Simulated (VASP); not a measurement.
The system is SnO2.

```xyz
6
Lattice="3.2306 0.0000 0.0000 -1.6153 2.7978 0.0000 0.0000 0.0000 10.7906" Properties=species:S:1:pos:R:3 pbc="T T T"
Sn    0.0000    0.0000    5.3953
Sn    0.0000    0.0000    0.0000
O     1.6153    0.9326    4.3795
O     0.0000    1.8652    6.4111
O     0.0000    1.8652    9.7747
O     1.6153    0.9326    1.0158
```

Base run:

| Quantity | Value |
| --- | --- |
| Program | VASP 6.6.1 |
| Functional | BLYP |
| Potentials or basis | VASP PAW PBE potentials, release 64 (Sn_d, O) |
| Cutoff | 600 eV |
| k mesh | 8 × 8 × 3 |
| Occupations | gaussian, width 0.01 eV |
| Spin | no spin polarisation |

Its results: band gap on the k mesh 2.07 eV (least direct gap 2.46 eV); pressure 4.0 GPa; largest force 0.139 eV/Å.

Q: The run is repeated on the same cell with these changes: functional from BLYP to PBEsol. What comes out?

A: Band gap on the k mesh 2.05 eV (least direct gap 2.45 eV); pressure -3.9 GPa; largest force 0.336 eV/Å.

PBEsol binds more tightly than BLYP, so the same cell stands under less pressure.

Caveats: the PAW data sets were made with another functional, which shifts forces and pressure a little; spin-orbit coupling is left out, which moves the levels of the heavy elements; the cell stands under pressure (at least some runs); the cell stands under tension (at least some runs).

A k mesh can miss the band edges.

Wall time of the runs with 6 atoms in the input: PBEsol single point, 2.7 min; BLYP single point, 3.2 min. They ran on one MPI rank of Intel Xeon 8259CL. Launch command: `mpirun -np 1 vasp_std > vasp.out`. The times give a sense of scale, and aren't a controlled comparison. The hosts were shared, so the times are rough.
